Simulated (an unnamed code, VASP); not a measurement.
**One calculation of GaSb, two programs**

```
Ga Sb
1.0
     0.00000    2.96723    3.05900
     3.05900    0.00000    3.05900
     3.05900    2.96723    0.00000
Ga Sb
1 1
Direct
  0.00000 0.00000 0.00000
  0.75000 0.75000 0.75000
```

Change from the starting cell: strain -0.0300 x Voigt [0, 1, 0, 0, 0, 0], atoms carried along.

Alike in both runs: task single point; functional PBE; k mesh 14 × 14 × 14; occupations gaussian, width 0.15 eV; no spin polarisation.

|  | VASP | unnamed code |
| --- | --- | --- |
| version | VASP 6.6.1 | unnamed code |
| potentials or method | VASP PAW PBE potentials, release 64 (Ga_d, Sb) | scalar-relativistic, plane waves, PAW |
| plane-wave cutoff (eV) | 520 | 420 |
| valence electrons in the cell | 18 | 28 |

|  | VASP | unnamed code | unnamed code less VASP |
| --- | --- | --- | --- |
| gap on the k mesh at the Fermi level (eV) | 0.13 | 0.13 | -0.003 |
| least direct gap on the mesh (eV) | 0.13 | 0.13 | -0.003 |
| pressure (GPa) | 4.2 | 4.1 | -0.09 |
| traceless stress, the component that is largest in VASP (GPa) | 0.82 | 0.82 | +0.002 |

VASP's potentials hold 18 valence electrons a cell and the unnamed code's 28, so a difference there can come from the potentials and not from the codes.

Spin-orbit coupling is off throughout.

How long it took:

- unnamed code: 11 s of wall time on 1 thread of an Intel Xeon 6975P-C (Granite Rapids), started by `dft run input.yaml --threads 1 --pin off --max-ram 2560MiB --backend cpu --events-out ev --progress --plain --runs-dir out`.

Each time is that of a single run on a host shared with other jobs, which can slow it. A run may also have computed things that aren't shown. The unnamed code was a development build. These times show the scale of the cost.
